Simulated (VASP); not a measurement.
# Na (Im-3m) in VASP: notebook, part 2 of 2

VASP 6.6.1. Earlier steps stand in the parts before.

### Step 4. Relaxation of cell and atoms, r2SCAN, target pressure 7 GPa, at which the enthalpy is minimised

File POSCAR:

```
Na
1.0
   -2.1118449397      2.1118449397      2.1118449397
    2.1118449397     -2.1118449397      2.1118449397
    2.1118449397      2.1118449397     -2.1118449397
Na
1
Direct
    0.0000000000      0.0000000000      0.0000000000
```

File INCAR.step1:

```
SYSTEM = Na
PREC = Accurate
ENCUT = 550
ISMEAR = -1
SIGMA = 0.1
LREAL = .False.
LASPH = .True.
NELM = 120
GGA = PE
ALGO = Normal
EDIFF = 1E-5
LWAVE = .True.
LCHARG = .False.
GGA_COMPAT = .False.
IBRION = 2
ISIF = 3
EDIFFG = -0.005
NELMIN = 4
NSW = 100
```

File INCAR.step2:

```
SYSTEM = Na
PREC = Accurate
ENCUT = 550
EDIFF = 1E-7
ISMEAR = -1
SIGMA = 0.1
LREAL = .False.
LASPH = .True.
NELM = 120
ALGO = Normal
ISIF = 3
LWAVE = .False.
LCHARG = .False.
METAGGA = R2SCAN
LMIXTAU = .True.
IBRION = 2
NSW = 100
EDIFFG = -0.002
PSTRESS = 70.0
ISTART = 1
GGA_COMPAT = .False.
NELMIN = 4
```

File KPOINTS:

```
Automatic mesh
0
Gamma
  18 18 18
  0 0 0
```

Potentials or basis: VASP PAW PBE potentials, release 64 (Na_pv).

The run is started by

```sh
cat potpaw_PBE.64/Na_pv/POTCAR > POTCAR
cp INCAR.step1 INCAR
mpirun -np 1 vasp_std > vasp.out
cp INCAR.step2 INCAR
mpirun -np 1 vasp_std > vasp.out
```

OUTCAR:

```text
SYSTEM = Na
   PREC = Accurate
   ENCUT = 550
   EDIFF = 1E-7
   ISMEAR = -1
   LREAL = .False.
   LASPH = .True.
   NELM = 120
   ISIF = 3
   METAGGA = R2SCAN
   IBRION = 2
   NSW = 100
   EDIFFG = -0.002
   PSTRESS = 70.0
   ISTART = 1
   NELMIN = 4

 ion  position               nearest neighbor table
   1  0.000  0.000  0.000-

  LATTYP: Found a body centered cubic cell.
 ALAT       =     4.2236898794

  Lattice vectors:

 A1 = (  -2.1118449397,   2.1118449397,   2.1118449397)
 A2 = (   2.1118449397,  -2.1118449397,   2.1118449397)
 A3 = (   2.1118449397,   2.1118449397,  -2.1118449397)

Analysis of symmetry for initial positions (statically):
=====================================================================
 Subroutine PRICEL returns:
 Original cell was already a primitive cell.

 Routine SETGRP: Setting up the symmetry group for a
 body centered cubic supercell.

 Subroutine GETGRP returns: Found 48 space group operations
 (whereof 48 operations were pure point group operations)
 out of a pool of 48 trial point group operations.

The static configuration has the point symmetry O_h .

Analysis of symmetry for dynamics (positions and initial velocities):
=====================================================================
 Subroutine PRICEL returns:
 Original cell was already a primitive cell.

 Routine SETGRP: Setting up the symmetry group for a
 body centered cubic supercell.

 Subroutine GETGRP returns: Found 48 space group operations
 (whereof 48 operations were pure point group operations)
 out of a pool of 48 trial point group operations.

The dynamic configuration has the point symmetry O_h .

 Subroutine INISYM returns: Found 48 space group operations
 (whereof 48 operations are pure point group operations),
 and found     1 'primitive' translations

----------------------------------------------------------------------------------------

                                     Primitive cell

  volume of cell :      37.6744

  direct lattice vectors                    reciprocal lattice vectors
    -2.111844940  2.111844940  2.111844940     0.000000000  0.236759807  0.236759807
     2.111844940 -2.111844940  2.111844940     0.236759807  0.000000000  0.236759807
     2.111844940  2.111844940 -2.111844940     0.236759807  0.236759807  0.000000000

  length of vectors
     3.657822733  3.657822733  3.657822733     0.334828930  0.334828930  0.334828930

  position of ions in fractional coordinates (direct lattice)
     0.000000000  0.000000000  0.000000000

  ion indices of the primitive-cell ions
   primitive index   ion index
                 1           1

----------------------------------------------------------------------------------------

 KPOINTS: Automatic mesh

Automatic generation of k-mesh.
 Grid dimensions read from file:
 generate k-points for:   18   18   18

 Generating k-lattice:

  Cartesian coordinates                     Fractional coordinates (reciprocal lattice)
[... 39 lines left out ...]
  0.333333  0.111111  0.000000     48.000000
  0.388889  0.111111  0.000000     48.000000
 [... further k-points ...]
   k-points           NKPTS =    195   k-points in BZ     NKDIM =    195   number of bands    NBANDS=      7
   number of dos      NEDOS =    301   number of ions     NIONS =      1
   total plane-waves  NPLWV =  21952
   dimension x,y,z NGX =    28 NGY =   28 NGZ =   28
   dimension x,y,z NGXF=    56 NGYF=   56 NGZF=   56
   ions per type =               1
   NGX,Y,Z   is equivalent  to a cutoff of  12.73, 12.73, 12.73 a.u.
   NGXF,Y,Z  is equivalent  to a cutoff of  25.45, 25.45, 25.45 a.u.
 SYSTEM =  Na
   PREC   = accura    normal or accurate (medium, high low for compatibility)
   ISTART =      1    job   : 0-new  1-cont  2-samecut
   ICHARG =      0    charge: 1-file 2-atom 10-const
   ISPIN  =      1    spin polarized calculation?
   LNONCOLLINEAR =      F non collinear calculations
   LSORBIT =      F    spin-orbit coupling
   LASPH  =      T    aspherical Exc in radial PAW
   ENCUT  =  550.0 eV  40.42 Ry    6.36 a.u.   6.99  6.99  6.99*2*pi/ulx,y,z
   NELM   =    120;   NELMIN=  4; NELMDL=  0     # of ELM steps
   EDIFF  = 0.1E-06   stopping-criterion for ELM
   LREAL  =      F    real-space projection
   EDIFFG = -.2E-02   stopping-criterion for IOM
   NSW    =    100    number of steps for IOM
   IBRION =      2    ionic relax: 0-MD 1-quasi-New 2-CG
   NFREE  =      1    steps in history (QN), initial steepest desc. (CG)
   ISIF   =      3    stress and relaxation
   ISYM   =      2    0-nonsym 1-usesym 2-fastsym
   POTIM  = 0.5000    time-step for ionic-motion
   TEBEG  =    0.0;   TEEND  =   0.0 temperature during run
   PSTRESS=   70.0 pullay stress
   NELECT =       7.0000    total number of electrons
   NUPDOWN=      -1.0000    fix difference up-down
   EMIN   =  10.00;   EMAX   =-10.00  energy-range for DOS
   EFERMI =   0.00;   METHOD = LEGACY
   ISMEAR =    -1;   SIGMA  =   0.10  broadening in eV -4-tet -1-fermi 0-gaus
   EFERMI_NEDOS =   21; number of points for ismear=-14 and -15
   IALGO  =     38    algorithm
   IMIX   =      4    mixing-type and parameters
     AMIX     =   0.40;   BMIX     =  1.00
     AMIX_MAG =   1.60;   BMIX_MAG =  1.00
  volume/ion in A,a.u.               =      37.67       254.24
  Fermi-wavevector in a.u.,A,eV,Ry     =   0.934169  1.765324 11.873422  0.872672
  Thomas-Fermi vector in A             =   2.060946
   LORBIT       =      0    0 simple, 1 ext, 2 COOP (PROOUT), +10 PAW based schemes
   METAGGA = R2SCAN    functional components
   LHFCALC =     F    Hartree Fock is set to
   AEXX    =    0.0000 exact exchange contribution
   IVDW    =     0    specifies the selected vdW correction
   LEPSILON=     F    determine dielectric tensor
   LRPA    =     F    only Hartree local field effects (RPA)
 conjugate gradient relaxation of ions
 non-spin polarized calculation
  energy-cutoff  :      550.00
  volume of cell :       37.67
 maximum number of plane-waves:      1144
   NGX = 13   NGY = 13   NGZ = 13

--------------------------------------- Ionic step        1  -------------------------------------------

 number of electron       7.0000010 magnetization

 Free energy of the ion-electron system (eV)
  ---------------------------------------------------
  ext. energy  EPLUGINS =         0.00000000
  ---------------------------------------------------
  free energy    TOTEN  =        -3.56226341 eV

  energy without entropy =       -3.54757063  energy(sigma->0) =       -3.55491702

------------------------ aborting loop because EDIFF is reached ----------------------------------------

  FORCE on cell =-STRESS in cart. coord.  units (eV):
  Direction    XX          YY          ZZ          XY          YZ          ZX
  --------------------------------------------------------------------------------------
  -------------------------------------------------------------------------------------
  Total        0.0220970      0.0220970      0.0220970      0.0000000      0.0000000     -0.0000000
  in kB        0.9397171      0.9397171      0.9397171      0.0000000      0.0000000     -0.0000000
  external PRESSURE =     -69.0602829 kB  Pullay stress =      70.0000000 kB
[... 209 lines left out ...]
--------------------------------------- Ionic step        7  -------------------------------------------

 number of electron       6.9999999 magnetization

 Free energy of the ion-electron system (eV)
  ---------------------------------------------------
  ext. energy  EPLUGINS =         0.00000000
  ---------------------------------------------------
  free energy    TOTEN  =        -3.36398625 eV

  energy without entropy =       -3.35238589  energy(sigma->0) =       -3.35818607

 E-fermi :   1.8304     XC(G=0):  -8.2020

 val. band max:        1.7524595251   @ k =  -0.3333   0.3333   0.2778
 cond. band min:       1.8789936065   @ k =   0.3333   0.1667   0.0000
 fundamental gap:      0.1265340815
 Fermi energy:         1.8304269945

 k-point     1 :       0.0000    0.0000    0.0000
  band No.  band energies     occupation
      1     -23.9918      2.00000
      2     -23.9918      2.00000
      3     -23.9918      2.00000
      4      -2.6518      2.00000
      5      17.1215      0.00000
      6      17.1215      0.00000
      7      17.1215      0.00000
[... 221 lines left out ...]
 k-point    24 :       0.3889    0.1111    0.0000
  band No.  band energies     occupation
      1     -24.1227      2.00000
      2     -24.0381      2.00000
      3     -23.9986      2.00000
      4       2.1322      0.09324
      5       4.7607      0.00000
      6      10.5757      0.00000
      7      14.3298      0.00000

 [... further k-points ...]

------------------------ aborting loop because EDIFF is reached ----------------------------------------

  FORCE on cell =-STRESS in cart. coord.  units (eV):
  Direction    XX          YY          ZZ          XY          YZ          ZX
  --------------------------------------------------------------------------------------
  -------------------------------------------------------------------------------------
  Total        1.0787603      1.0787603      1.0787603      0.0000000      0.0000000      0.0000000
  in kB       70.0272253     70.0272253     70.0272253      0.0000000      0.0000000      0.0000000
  external PRESSURE =       0.0272253 kB  Pullay stress =      70.0000000 kB
[... 20 lines left out ...]
  energy  without entropy=       -3.3523858902  energy(sigma->0) =       -3.35818607

  enthalpy is  TOTEN    =        -2.2856453239 eV   P V=        1.0783409286

 reached required accuracy - stopping structural energy minimisation
```

Wall time 25 min (1 thread of Oxide Virtual Turin-like, shared host); peak memory 0.17 GiB.

Results:

- Free energy: -3.3640 eV
- Relaxed volume: 24.68 Å³/atom
- Relaxed cell: a = 3.177 Å, b = 3.177 Å, c = 3.177 Å, α = 109.47°, β = 109.47°, γ = 109.47°
- Space group after relaxing (to 0.1 Å): Im-3m (No. 229)
- Energy change on relaxing (the run minimises the enthalpy): +198.3 meV/atom
- Ionic steps: 7
- Pressure after relaxing: 7.0 GPa
- Band gap on the k mesh: zero (an odd number of electrons rules out a gap without spin polarisation)

Step by step:
```
step  energy change (eV)  largest force (eV/Å)  pressure (GPa)  volume (Å³)
   1              0.0000                0.0000            0.09        37.67
   2              0.0590                0.0000            2.82        29.50
   3              0.1518                0.0000            5.85        25.85
   4              0.1952                0.0000            6.94        24.75
   5              0.2048                0.0000            7.15        24.53
   6              0.2009                0.0000            7.06        24.62
   7              0.1983                0.0000            7.00        24.68
```

Final structure:
```
Na
1.0
    -1.83416    1.83416    1.83416
     1.83416   -1.83416    1.83416
     1.83416    1.83416   -1.83416
Na
1
Direct
  0.00000 0.00000 0.00000
```

Caveat: the cell is relaxed towards a set pressure, so the run minimises the enthalpy, not the energy; the volume moved by over 15 % at a fixed basis, so the end points are rough; the PAW data sets were made with another functional, which shifts forces and pressure a little.

### Step 5. Overview

| cell | gap on the mesh (eV) | pressure (GPa) |
| --- | --- | --- |
| relaxed to 2 GPa | none | 2.0 |
| relaxed to 4 GPa | none | 4.0 |
| relaxed to 7 GPa | none | 7.0 |

Alike in all rows: task relaxation of cell and atoms; level r2SCAN; potentials or basis VASP PAW PBE potentials, release 64 (Na_pv); no spin polarisation; k mesh 18 × 18 × 18; cutoff (eV) 550; smearing fermi-dirac 0.1 eV.

Caveats: the cell is relaxed towards a set pressure, so the run minimises the enthalpy, not the energy; the volume moved by over 15 % at a fixed basis, so the end points are rough; the PAW data sets were made with another functional, which shifts forces and pressure a little.

Absolute energies hang on the potentials; compare differences alone.

The gap in the log of VASP goes by the Fermi energy; the results here count the filled bands.